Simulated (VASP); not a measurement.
# PrScO (Amm2) in VASP: single point with PBE

Aim: the single point of PrScO with PBE.

Program: VASP 6.6.1. These are calculated values, not measurements. Logs are shortened: lines on timing, memory, paths and dates and some standing lists are left out, and cuts for length are marked.

### 1 The cell of the first run

The typed cell holds 3 atoms: a = 5.727 Å, b = 3.575 Å, c = 3.575 Å, α = 60.00°, β = 90.00°, γ = 90.00°.

### 2 Single point, PBE

POSCAR

```
PrScO
1.0
    5.7272437956      0.0000000000      0.0000000000
    0.0000000000      1.7875647682      3.0960716467
    0.0000000000     -1.7875647682      3.0960716467
Pr Sc O
1 1 1
Direct
    0.0000000000      0.0420319208      0.0420319208
    0.5000000000      0.7081727685      0.7081727685
    0.5000000000      0.0415005355      0.0415005355
```

INCAR.step1

```
SYSTEM = PrScO
PREC = Accurate ; ENCUT = 520
EDIFF = 1E-6 ; ISMEAR = 0
SIGMA = 0.1 ; LREAL = .False.
LASPH = .True. ; NELM = 200
ALGO = Normal ; ISIF = 2
LWAVE = .False. ; LCHARG = .True.
LMAXMIX = 6 ; GGA = PE
NBANDS = 21 ; GGA_COMPAT = .False.
NEDOS = 2001 ; LORBIT = 11
```

KPOINTS.step1

```
regular mesh
0
Gamma
  6 12 12
  0 0 0
```

INCAR.step2

```
SYSTEM = PrScO
PREC = Accurate ; ENCUT = 520
EDIFF = 1E-6 ; ISMEAR = -5
SIGMA = 0.1 ; LREAL = .False.
LASPH = .True. ; NELM = 200
ALGO = Normal ; ISIF = 2
LWAVE = .False. ; LCHARG = .False.
LMAXMIX = 6 ; GGA = PE
LORBIT = 10 ; NEDOS = 2001
ICHARG = 11 ; GGA_COMPAT = .False.
```

KPOINTS.step2

```
regular mesh
0
Gamma
  9 18 18
  0 0 0
```

Potentials or basis: VASP PAW PBE potentials, release 64 (Pr_3, Sc_sv, O), 4f in core.

Command:

```bash
$ cat potpaw_PBE.64/Pr_3/POTCAR potpaw_PBE.64/Sc_sv/POTCAR potpaw_PBE.64/O/POTCAR > POTCAR
$ cp INCAR.step1 INCAR
$ cp KPOINTS.step1 KPOINTS
$ mpirun -np 1 vasp_std > vasp.out
$ cp INCAR.step2 INCAR
$ cp KPOINTS.step2 KPOINTS
$ mpirun -np 1 vasp_std > vasp.out
```

OUTCAR:

```text
SYSTEM = PrScO
   PREC = Accurate
   ENCUT = 520
   EDIFF = 1E-6
   ISMEAR = -5
   LREAL = .False.
   LASPH = .True.
   NELM = 200
   ISIF = 2
   GGA = PE
   LORBIT = 10
   ICHARG = 11

 ion  position               nearest neighbor table
   1  0.000  0.042  0.042-   3 2.86   3 2.86   2 3.53   2 3.53   2 3.53   2 3.53   2 3.53   2 3.53

   2  0.500  0.708  0.708-   3 2.06   3 2.06   3 2.06   1 3.53   1 3.53   1 3.53   1 3.53   1 3.53
                             1 3.53
   3  0.500  0.042  0.042-   2 2.06   2 2.06   2 2.06   1 2.86   1 2.86

  LATTYP: Found a base centered orthorhombic cell.
 ALAT       =     3.5751295364
 B/A-ratio  =     1.7320052967
 C/A-ratio  =     1.6019681909

  Lattice vectors:

 A1 = (   0.0000000000,   1.7875647682,  -3.0960716467)
 A2 = (   0.0000000000,   1.7875647682,   3.0960716467)
 A3 = (   5.7272437956,   0.0000000000,   0.0000000000)

Analysis of symmetry for initial positions (statically):
=====================================================================
 Subroutine PRICEL returns:
 Original cell was already a primitive cell.

 Routine SETGRP: Setting up the symmetry group for a
 base centered orthorhombic supercell.

 Subroutine GETGRP returns: Found  4 space group operations
 (whereof  4 operations were pure point group operations)
 out of a pool of  8 trial point group operations.

The static configuration has the point symmetry C_2v.

Analysis of symmetry for dynamics (positions and initial velocities):
=====================================================================
 Subroutine PRICEL returns:
 Original cell was already a primitive cell.

 Routine SETGRP: Setting up the symmetry group for a
 base centered orthorhombic supercell.

 Subroutine GETGRP returns: Found  4 space group operations
 (whereof  4 operations were pure point group operations)
 out of a pool of  8 trial point group operations.

The dynamic configuration has the point symmetry C_2v.

 Subroutine INISYM returns: Found  4 space group operations
 (whereof  4 operations are pure point group operations),
 and found     1 'primitive' translations

----------------------------------------------------------------------------------------

                                     Primitive cell

  volume of cell :      63.3940

[... 98 lines left out ...]
   ISIF   =      2    stress and relaxation
   ISYM   =      2    0-nonsym 1-usesym 2-fastsym
   POTIM  = 0.5000    time-step for ionic-motion
   TEBEG  =    0.0;   TEEND  =   0.0 temperature during run
   PSTRESS=    0.0 pullay stress
   NELECT =      28.0000    total number of electrons
   NUPDOWN=      -1.0000    fix difference up-down
   EMIN   =  10.00;   EMAX   =-10.00  energy-range for DOS
   EFERMI =   0.00;   METHOD = LEGACY
   ISMEAR =    -5;   SIGMA  =   0.10  broadening in eV -4-tet -1-fermi 0-gaus
   EFERMI_NEDOS =   21; number of points for ismear=-14 and -15
   IALGO  =     38    algorithm
   IMIX   =      4    mixing-type and parameters
     AMIX     =   0.40;   BMIX     =  1.00
     AMIX_MAG =   1.60;   BMIX_MAG =  1.00
  volume/ion in A,a.u.               =      21.13       142.60
  Fermi-wavevector in a.u.,A,eV,Ry     =   1.246746  2.356009 21.148568  1.554376
  Thomas-Fermi vector in A             =   2.380910
   LORBIT       =     10    0 simple, 1 ext, 2 COOP (PROOUT), +10 PAW based schemes
   GGA     = PE    functional components
   LHFCALC =     F    Hartree Fock is set to
   AEXX    =    0.0000 exact exchange contribution
   IVDW    =     0    specifies the selected vdW correction
   LEPSILON=     F    determine dielectric tensor
   LRPA    =     F    only Hartree local field effects (RPA)
 non-spin polarized calculation
 Fermi weights with tetrahedron method with Bloechl corrections
  energy-cutoff  :      520.00
  volume of cell :       63.39
 maximum number of plane-waves:      1739
 NGX is ok and might be reduce to    48

 number of electron      28.0000004 magnetization

 Free energy of the ion-electron system (eV)
  ---------------------------------------------------
  ext. energy  EPLUGINS =         0.00000000
  ---------------------------------------------------
  free energy    TOTEN  =       -21.59161076 eV

  energy without entropy =      -21.59161076  energy(sigma->0) =      -21.59161076

 E-fermi :   4.4694     XC(G=0): -10.1047

 val. band max:        4.4554302563   @ k =   0.1111  -0.3889   0.3889
 cond. band min:       4.4484504469   @ k =   0.3333  -0.3333   0.2222
 fundamental gap:     -0.0069798094
 Fermi energy:         4.4694112595

 k-point     1 :       0.0000    0.0000    0.0000
  band No.  band energies     occupation
      1     -45.4216      2.00000
      2     -31.8338      2.00000
      3     -24.0576      2.00000
      4     -24.0571      2.00000
      5     -24.0380      2.00000
      6     -15.2038      2.00000
[... 481 lines left out ...]
      5     -24.0251      2.00000
      6     -15.1679      2.00000
[... 10 lines left out ...]
     17       6.7282      0.00000
     18       7.4263      0.00000

 [... further k-points ...]

------------------------ aborting loop because EDIFF is reached ----------------------------------------

  FORCE on cell =-STRESS in cart. coord.  units (eV):
  Direction    XX          YY          ZZ          XY          YZ          ZX
  --------------------------------------------------------------------------------------
  -------------------------------------------------------------------------------------
  Total       -0.0323379      0.2270361      0.2170524      0.0000000      0.0000000      0.0000000
  in kB       -0.8172857      5.7379543      5.4856322      0.0000000      0.0000000      0.0000000
  external PRESSURE =       3.4687669 kB  Pullay stress =       0.0000000 kB

 VOLUME and BASIS-vectors are now :
 -----------------------------------------------------------------------------
  energy-cutoff  :      520.00
  volume of cell :       63.39
      direct lattice vectors                 reciprocal lattice vectors
     5.727243796  0.000000000  0.000000000     0.174604057  0.000000000  0.000000000
     0.000000000  1.787564768  3.096071647     0.000000000  0.279710145  0.161494971
     0.000000000 -1.787564768  3.096071647     0.000000000 -0.279710145  0.161494971

 POSITION                                       TOTAL-FORCE (eV/Angst)
 -----------------------------------------------------------------------------------
      0.00000      0.00000      0.26027         0.000000      0.000000     -0.007243
      2.86362      0.00000      4.38511         0.000000      0.000000      0.002104
      2.86362      0.00000      0.25698         0.000000      0.000000      0.005140
 -----------------------------------------------------------------------------------
    total drift:                                0.000000     -0.000000      0.000005

  FREE ENERGIE OF THE ION-ELECTRON SYSTEM (eV)
  ---------------------------------------------------
  free  energy   TOTEN  =       -21.5916107626 eV

  energy  without entropy=      -21.5916107626  energy(sigma->0) =      -21.59161076

 total charge

# of ion       s       p       d       tot
------------------------------------------
    1        2.115   5.723   0.979   8.817
    2        2.224   6.164   1.140   9.528
    3        1.566   3.469   0.000   5.035
--------------------------------------------------
tot          5.905  15.357   2.119  23.380
```

OSZICAR.step1:

```text
N       E                     dE             d eps       ncg     rms          rms(c)
DAV:   1     0.332423663396E+03    0.33242E+03   -0.13668E+04  7224   0.133E+03
DAV:   2     0.101962945460E+02   -0.32223E+03   -0.31409E+03  7330   0.421E+02
DAV:   3    -0.239420126052E+02   -0.34138E+02   -0.33209E+02 10764   0.128E+02
DAV:   4    -0.257410874840E+02   -0.17991E+01   -0.17860E+01 12339   0.286E+01
DAV:   5    -0.257805405812E+02   -0.39453E-01   -0.39375E-01  8671   0.342E+00    0.138E+01
DAV:   6    -0.217610541593E+02    0.40195E+01   -0.22159E+01 12102   0.380E+01    0.616E+00
DAV:   7    -0.216406875480E+02    0.12037E+00   -0.19392E+00 10878   0.106E+01    0.367E+00
DAV:   8    -0.216144663196E+02    0.26221E-01   -0.33426E-01 11426   0.593E+00    0.857E-01
DAV:   9    -0.216007210100E+02    0.13745E-01   -0.13057E-01 10864   0.357E+00    0.525E-01
DAV:  10    -0.215987762349E+02    0.19448E-02   -0.10029E-02 11398   0.870E-01    0.150E-01
DAV:  11    -0.215990764596E+02   -0.30022E-03   -0.17894E-03  9988   0.455E-01    0.954E-02
DAV:  12    -0.215989925776E+02    0.83882E-04   -0.34136E-04 10349   0.219E-01    0.144E-02
DAV:  13    -0.215989928401E+02   -0.26257E-06   -0.22133E-05 11238   0.440E-02    0.673E-03
DAV:  14    -0.215989926845E+02    0.15562E-06   -0.24767E-06  8850   0.155E-02
   1 F= -.21598993E+02 E0= -.21595179E+02  d E =-.762737E-02
```

Wall time 4.2 min (1 thread of Intel Xeon 6975P-C (Granite Rapids), shared host); peak memory 0.67 GiB.

What came out:

```
Valence electrons inside the program's atomic spheres : Pr 8.82; Sc 9.53; O 5.04
```

Caveat: spin-orbit coupling is left out, which moves the levels of the heavy elements; the 4f electrons are frozen in the core, so they carry no moment and show no levels; the run has no spin polarisation; tetrahedron occupations give inexact forces and stress in metals. Spin polarisation is off, so any magnetic state and its effect on volume and gap are missing.
